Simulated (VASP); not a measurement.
Runs of VASP 6.6.1 on HBr. The structure is that of space group I4/mmm (No. 139), or close to it. The cells are those of the table. 

| cell | gap on the mesh (eV) | pressure (GPa) |
| --- | --- | --- |
| a = 5.364, b = 5.364, c = 3.344 Å, 4 atoms | (a) | 0.0 |
| a = 5.201, b = 5.201, c = 3.345 Å, 4 atoms | 1.21 | 0.2 |
| a = 5.446, b = 5.446, c = 3.342 Å, 4 atoms | 1.42 | 0.0 |
| a = 5.283, b = 5.283, c = 3.402 Å, 4 atoms | 1.09 | -1.1 |
| a = 5.283, b = 5.283, c = 3.344 Å, 4 atoms | (b) | 0.1 |
| a = 5.528, b = 5.528, c = 3.312 Å, 4 atoms | 1.55 | 0.6 |
| a = 5.364, b = 5.364, c = 3.372 Å, 4 atoms | 1.26 | -0.6 |
| a = 5.201, b = 5.201, c = 3.433 Å, 4 atoms | 0.93 | -1.7 |

Alike in all rows: task single point; level PBEsol; potentials or basis VASP PAW PBE potentials, release 64 (H, Br); no spin polarisation; k mesh 6 × 6 × 8; cutoff (eV) 520; smearing gaussian 0.02 eV.

Question: Estimate the missing entries.

Answer: (a) 1.35; (b) 1.28.

Caveats: the PAW data sets were made with another functional, which shifts forces and pressure a little; the stress differs along the axes, from -5 to 0 GPa (at least some runs).

A k mesh can miss the band edges, and the runs leave out spin-orbit coupling on Br.

Cost: 8 timed runs behind this (PBEsol single point; inputs of 4 atoms) took 23 to 31 s of wall time each (median 25 s), on one MPI rank of Intel Xeon 6975P-C (Granite Rapids). Launch command: `mpirun -np 1 vasp_std > vasp.out`. The hosts were shared with other jobs.
